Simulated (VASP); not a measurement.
# MnSi (P2_13) in VASP: notebook

The runs below take MnSi through single point, relaxation of cell and atoms, with PBE.

All numbers are computed with VASP 6.6.1; they aren't measurements. Logs are shortened: lines on timing, memory, paths and dates and some standing lists are left out, and cuts for length are marked.

### Step 1. The cell of the first run

It takes space group P2_13 (No. 198, cubic). The conventional cell has a = 4.497 Å, b = 4.497 Å, c = 4.497 Å, α = 90.00°, β = 90.00°, γ = 90.00°. Within 3.0 Å of Mn (site symmetry 3) lie 7 Si at 2.27 to 2.51 Å and 6 Mn at 2.76 Å. Si (site symmetry 3) has 7 Mn at 2.27 to 2.51 Å and 6 Si at 2.78 Å within 3.0 Å.

### Step 2. Single point, PBE

File INCAR:

```
SYSTEM = MnSi
ALGO = Normal
EDIFF = 1E-7
ENCUT = 520
GGA = PE
ISIF = 2
ISMEAR = 0
LASPH = .True.
LCHARG = .True.
LELF = .True.
LREAL = .False.
LVHAR = .True.
LWAVE = .False.
NBANDS = 44
NELM = 80
PREC = Accurate
SIGMA = 0.05
```

File KPOINTS:

```
k-points
0
Gamma
  8 8 8
  0 0 0
```

File POSCAR:

```
MnSi
1.0
    4.4973380700      0.0000000000      0.0000000000
    0.0000000000      4.4973380700      0.0000000000
    0.0000000000      0.0000000000      4.4973380700
Mn Si
4 4
Direct
    0.1371854634      0.1371854634      0.1371854634
    0.3628145366      0.8628145366      0.6371854634
    0.6371854634      0.3628145366      0.8628145366
    0.8628145366      0.6371854634      0.3628145366
    0.8456431430      0.8456431430      0.8456431430
    0.6543568570      0.1543568570      0.3456431430
    0.3456431430      0.6543568570      0.1543568570
    0.1543568570      0.3456431430      0.6543568570
```

Potentials or basis: VASP PAW PBE potentials, release 64 (Mn_pv, Si).

On the command line:

```
> cat potpaw_PBE.64/Mn_pv/POTCAR potpaw_PBE.64/Si/POTCAR > POTCAR
> mpirun -np 1 vasp_std > vasp.out
```

OUTCAR:

```text
SYSTEM = MnSi
   EDIFF = 1E-7
   ENCUT = 520
   GGA = PE
   ISIF = 2
   ISMEAR = 0
   LASPH = .True.
   LREAL = .False.
   NELM = 80
   PREC = Accurate

 ion  position               nearest neighbor table
   1  0.137  0.137  0.137-   5 2.27   6 2.37   7 2.37   8 2.37   7 2.51   8 2.51   6 2.51   4 2.76
                             4 2.76   2 2.76   2 2.76   3 2.76   3 2.76
   2  0.363  0.863  0.637-   6 2.27   5 2.37   7 2.37   8 2.37   7 2.51   8 2.51   5 2.51   3 2.76
                             3 2.76   1 2.76   4 2.76   4 2.76   1 2.76
   3  0.637  0.363  0.863-   7 2.27   6 2.37   5 2.37   8 2.37   8 2.51   6 2.51   5 2.51   2 2.76
                             2 2.76   1 2.76   4 2.76   4 2.76   1 2.76
   4  0.863  0.637  0.363-   8 2.27   6 2.37   7 2.37   5 2.37   6 2.51   5 2.51   7 2.51   1 2.76
                             1 2.76   2 2.76   3 2.76   2 2.76   3 2.76
   5  0.846  0.846  0.846-   1 2.27   2 2.37   3 2.37   4 2.37   3 2.51   4 2.51   2 2.51   6 2.78
                             7 2.78   8 2.78   6 2.78   8 2.78   7 2.78
   6  0.654  0.154  0.346-   2 2.27   1 2.37   3 2.37   4 2.37   3 2.51   4 2.51   1 2.51   8 2.78
                             5 2.78   5 2.78   7 2.78   7 2.78   8 2.78
   7  0.346  0.654  0.154-   3 2.27   2 2.37   1 2.37   4 2.37   4 2.51   2 2.51   1 2.51   8 2.78
                             5 2.78   8 2.78   6 2.78   6 2.78   5 2.78
   8  0.154  0.346  0.654-   4 2.27   2 2.37   3 2.37   1 2.37   2 2.51   1 2.51   3 2.51   7 2.78
                             5 2.78   7 2.78   5 2.78   6 2.78   6 2.78

  LATTYP: Found a simple cubic cell.
 ALAT       =     4.4973380700

  Lattice vectors:

 A1 = (   4.4973380700,   0.0000000000,   0.0000000000)
 A2 = (   0.0000000000,   4.4973380700,   0.0000000000)
 A3 = (   0.0000000000,   0.0000000000,   4.4973380700)

Analysis of symmetry for initial positions (statically):
=====================================================================
 Subroutine PRICEL returns:
 Original cell was already a primitive cell.

 Routine SETGRP: Setting up the symmetry group for a
 simple cubic supercell.

 Subroutine GETGRP returns: Found 12 space group operations
 (whereof  3 operations were pure point group operations)
 out of a pool of 48 trial point group operations.

The static configuration has the point symmetry C_3 .
 The point group associated with its full space group is T   .

Analysis of symmetry for dynamics (positions and initial velocities):
=====================================================================
 Subroutine PRICEL returns:
 Original cell was already a primitive cell.

 Routine SETGRP: Setting up the symmetry group for a
 simple cubic supercell.

 Subroutine GETGRP returns: Found 12 space group operations
 (whereof  3 operations were pure point group operations)
 out of a pool of 48 trial point group operations.

The dynamic configuration has the point symmetry C_3 .
 The point group associated with its full space group is T   .

 Subroutine INISYM returns: Found 12 space group operations
 (whereof  3 operations are pure point group operations),
 and found     1 'primitive' translations

----------------------------------------------------------------------------------------

                                     Primitive cell

  volume of cell :      90.9634

  direct lattice vectors                    reciprocal lattice vectors
     4.497338070  0.000000000  0.000000000     0.222353753  0.000000000  0.000000000
     0.000000000  4.497338070  0.000000000     0.000000000  0.222353753  0.000000000
     0.000000000  0.000000000  4.497338070     0.000000000  0.000000000  0.222353753

  length of vectors
     4.497338070  4.497338070  4.497338070     0.222353753  0.222353753  0.222353753

  position of ions in fractional coordinates (direct lattice)
     0.137185463  0.137185463  0.137185463
     0.362814537  0.862814537  0.637185463
     0.637185463  0.362814537  0.862814537
     0.862814537  0.637185463  0.362814537
     0.845643143  0.845643143  0.845643143
     0.654356857  0.154356857  0.345643143
     0.345643143  0.654356857  0.154356857
     0.154356857  0.345643143  0.654356857

  ion indices of the primitive-cell ions
   primitive index   ion index
                 1           1
                 2           2
                 3           3
                 4           4
                 5           5
                 6           6
                 7           7
                 8           8

----------------------------------------------------------------------------------------

 KPOINTS: k-points

Automatic generation of k-mesh.
 Grid dimensions read from file:
 generate k-points for:    8    8    8

 Generating k-lattice:

  Cartesian coordinates                     Fractional coordinates (reciprocal lattice)
     0.027794219  0.000000000  0.000000000     0.125000000  0.000000000  0.000000000
     0.000000000  0.027794219  0.000000000     0.000000000  0.125000000  0.000000000
     0.000000000  0.000000000  0.027794219     0.000000000  0.000000000  0.125000000

  Length of vectors
     0.027794219  0.027794219  0.027794219

  Shift w.r.t. Gamma in fractional coordinates (k-lattice)
     0.000000000  0.000000000  0.000000000

 Subroutine IBZKPT returns following result:
 ===========================================

 Found     45 irreducible k-points:

 Following reciprocal coordinates:
            Coordinates               Weight
  0.000000  0.000000  0.000000      1.000000
  0.125000  0.000000  0.000000      6.000000
  0.250000  0.000000  0.000000      6.000000
  0.375000  0.000000  0.000000      6.000000
  0.500000  0.000000  0.000000      3.000000
  0.125000  0.125000  0.000000     12.000000
[... 16 lines left out ...]
  0.250000  0.125000  0.125000     24.000000
  0.375000  0.125000  0.125000     24.000000
 [... further k-points ...]
   k-points           NKPTS =     45   k-points in BZ     NKDIM =     45   number of bands    NBANDS=     44
   number of dos      NEDOS =    301   number of ions     NIONS =      8
   total plane-waves  NPLWV =  46656
   dimension x,y,z NGX =    36 NGY =   36 NGZ =   36
   dimension x,y,z NGXF=    72 NGYF=   72 NGZF=   72
   ions per type =               4   4
   NGX,Y,Z   is equivalent  to a cutoff of  13.31, 13.31, 13.31 a.u.
   NGXF,Y,Z  is equivalent  to a cutoff of  26.62, 26.62, 26.62 a.u.
 SYSTEM =  MnSi
   PREC   = accura    normal or accurate (medium, high low for compatibility)
   ISTART =      0    job   : 0-new  1-cont  2-samecut
   ICHARG =      2    charge: 1-file 2-atom 10-const
   ISPIN  =      1    spin polarized calculation?
   LNONCOLLINEAR =      F non collinear calculations
   LSORBIT =      F    spin-orbit coupling
   LASPH  =      T    aspherical Exc in radial PAW
   ENCUT  =  520.0 eV  38.22 Ry    6.18 a.u.   8.36  8.36  8.36*2*pi/ulx,y,z
   NELM   =     80;   NELMIN=  2; NELMDL= -5     # of ELM steps
   EDIFF  = 0.1E-06   stopping-criterion for ELM
   LREAL  =      F    real-space projection
   EDIFFG = 0.1E-05   stopping-criterion for IOM
   NSW    =      0    number of steps for IOM
   IBRION =     -1    ionic relax: 0-MD 1-quasi-New 2-CG
   NFREE  =      0    steps in history (QN), initial steepest desc. (CG)
   ISIF   =      2    stress and relaxation
   ISYM   =      2    0-nonsym 1-usesym 2-fastsym
   POTIM  = 0.5000    time-step for ionic-motion
   TEBEG  =    0.0;   TEEND  =   0.0 temperature during run
   PSTRESS=    0.0 pullay stress
   NELECT =      68.0000    total number of electrons
   NUPDOWN=      -1.0000    fix difference up-down
   EMIN   =  10.00;   EMAX   =-10.00  energy-range for DOS
   EFERMI =   0.00;   METHOD = LEGACY
   ISMEAR =     0;   SIGMA  =   0.05  broadening in eV -4-tet -1-fermi 0-gaus
   EFERMI_NEDOS =   21; number of points for ismear=-14 and -15
   IALGO  =     38    algorithm
   IMIX   =      4    mixing-type and parameters
     AMIX     =   0.40;   BMIX     =  1.00
     AMIX_MAG =   1.60;   BMIX_MAG =  1.00
  volume/ion in A,a.u.               =      11.37        76.73
  Fermi-wavevector in a.u.,A,eV,Ry     =   1.485784  2.807724 30.035586  2.207553
  Thomas-Fermi vector in A             =   2.599152
   LORBIT       =      0    0 simple, 1 ext, 2 COOP (PROOUT), +10 PAW based schemes
   GGA     = PE    functional components
   LHFCALC =     F    Hartree Fock is set to
   AEXX    =    0.0000 exact exchange contribution
   IVDW    =     0    specifies the selected vdW correction
   LEPSILON=     F    determine dielectric tensor
   LRPA    =     F    only Hartree local field effects (RPA)
 non-spin polarized calculation
 Gauss-broadening in eV      SIGMA  =   0.05
  energy-cutoff  :      520.00
  volume of cell :       90.96
 maximum number of plane-waves:      2469
 NGX is ok and might be reduce to    36
   NGX = 17   NGY = 17   NGZ = 17

 number of electron      68.0000038 magnetization

 Free energy of the ion-electron system (eV)
  ---------------------------------------------------
  ext. energy  EPLUGINS =         0.00000000
  ---------------------------------------------------
  free energy    TOTEN  =       -61.20488220 eV

  energy without entropy =      -61.19281112  energy(sigma->0) =      -61.19884666

 E-fermi :  11.2332     XC(G=0): -12.8958

 val. band max:       11.2217589041   @ k =   0.1250   0.1250   0.1250
 cond. band min:      11.2340025997   @ k =   0.2500   0.0000   0.0000
 fundamental gap:      0.0122436956
 Fermi energy:        11.2331587062

 k-point     1 :       0.0000    0.0000    0.0000
  band No.  band energies     occupation
      1     -36.5416      2.00000
      2     -36.5416      2.00000
      3     -36.5416      2.00000
      4     -36.4960      2.00000
      5     -36.4960      2.00000
      6     -36.4960      2.00000
[... 36 lines left out ...]
     43      15.2743      0.00000
     44      15.2743      0.00000
[... 1040 lines left out ...]
      4     -36.5069      2.00000
      5     -36.4978      2.00000
      6     -36.4730      2.00000
[... 36 lines left out ...]
     43      15.1630      0.00000
     44      15.5179      0.00000

 [... further k-points ...]

------------------------ aborting loop because EDIFF is reached ----------------------------------------

  FORCE on cell =-STRESS in cart. coord.  units (eV):
  Direction    XX          YY          ZZ          XY          YZ          ZX
  --------------------------------------------------------------------------------------
  -------------------------------------------------------------------------------------
  Total       -0.0248399     -0.0248399     -0.0248399      0.0000000      0.0000000     -0.0000000
  in kB       -0.4375160     -0.4375160     -0.4375160      0.0000000      0.0000000     -0.0000000
  external PRESSURE =      -0.4375160 kB  Pullay stress =       0.0000000 kB

 VOLUME and BASIS-vectors are now :
 -----------------------------------------------------------------------------
  energy-cutoff  :      520.00
  volume of cell :       90.96
      direct lattice vectors                 reciprocal lattice vectors
     4.497338070  0.000000000  0.000000000     0.222353753  0.000000000  0.000000000
     0.000000000  4.497338070  0.000000000     0.000000000  0.222353753  0.000000000
     0.000000000  0.000000000  4.497338070     0.000000000  0.000000000  0.222353753

 POSITION                                       TOTAL-FORCE (eV/Angst)
 -----------------------------------------------------------------------------------
      0.61697      0.61697      0.61697         0.006413      0.006413      0.006413
      1.63170      3.88037      2.86564        -0.006413     -0.006413      0.006413
      2.86564      1.63170      3.88037         0.006413     -0.006413     -0.006413
      3.88037      2.86564      1.63170        -0.006413      0.006413     -0.006413
      3.80314      3.80314      3.80314        -0.001416     -0.001416     -0.001416
      2.94286      0.69419      1.55447         0.001416      0.001416     -0.001416
      1.55447      2.94286      0.69419        -0.001416      0.001416      0.001416
      0.69419      1.55447      2.94286         0.001416     -0.001416      0.001416
 -----------------------------------------------------------------------------------
    total drift:                               -0.000001     -0.000001      0.000000

  FREE ENERGIE OF THE ION-ELECTRON SYSTEM (eV)
  ---------------------------------------------------
  free  energy   TOTEN  =       -61.2048822026 eV

  energy  without entropy=      -61.1928111161  energy(sigma->0) =      -61.19884666
```

Run time: 2.8 min. Hardware: 1 thread of Intel Xeon Platinum 8259CL at 2.50GHz (Skylake/Cascade Lake), shared host; peak memory 0.28 GiB.

Results:

| Item | Value |
| --- | --- |
| Free energy | -61.2049 eV |
| Pressure | 0.0 GPa |
| Largest force | 0.011 eV/Å |
| Band gap on the k mesh | zero (bands 34 and 35 overlap by 0.49 eV) |

Forces on the atoms (eV/Å):
```
Mn   0.006  0.006  0.006
Mn  -0.006 -0.006  0.006
Mn   0.006 -0.006 -0.006
Mn  -0.006  0.006 -0.006
Si  -0.001 -0.001 -0.001
Si   0.001  0.001 -0.001
Si  -0.001  0.001  0.001
Si   0.001 -0.001  0.001
```

Caveat: the run has no spin polarisation.

(Part 1 of 2 ends here.)
